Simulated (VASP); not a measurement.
Runs of VASP 6.6.1 on Co. The structure is that of space group Im-3m (No. 229), or close to it. The cells are those of the table. This isn't the form of Co at room conditions, which is hcp.

```tsv
task	spin	cell	k mesh	cutoff (eV)	gap on the mesh (eV)	pressure (GPa)	moment (μB)
single point	collinear, ferromagnetic start	a = 2.872 Å, 2 atoms	13 × 13 × 13	520	none	-6.5	(a)
single point	collinear, antiferromagnetic start	a = 2.800 Å, 2 atoms	11 × 11 × 11	520	none	-0.6	0.00
relaxation of cell and atoms	collinear, antiferromagnetic start	relaxed from a = 2.808 Å, 2 atoms	11 × 11 × 11	600	none	0.0	0.00
single point	collinear, ferromagnetic start	a = 2.800 Å, 2 atoms	13 × 13 × 13	520	none	7.5	(b)
single point	collinear, antiferromagnetic start	a = 2.800 Å, 2 atoms	18 × 18 × 18	520	none	-0.8	0.00
```

Alike in all rows: level RPBE; potentials or basis VASP PAW PBE potentials, release 64 (Co); smearing fermi-dirac 0.05 eV.

Q: Fill in the values left out.

A: (a) 3.58; (b) 3.49.

Caveats: the PAW data sets were made with another functional, which shifts forces and pressure a little; the antiferromagnetic order is the one typed at the start, and another may lie lower (at least some runs); the cell stands under tension (at least some runs); the cell stands under pressure (at least some runs).

A gap of «none» marks levels without a gap at the run's occupations.

Wall-clock times with 2 atoms in the input: RPBE single point (4 runs), 40 s to 1.7 min each; RPBE cell relaxation, 60 s. They ran on one MPI rank of Intel Xeon Platinum 8488C (Sapphire Rapids). Launch command: `mpirun -np 1 vasp_std > vasp.out`. The times give a sense of scale, and aren't a controlled comparison. The hosts were shared with other jobs.
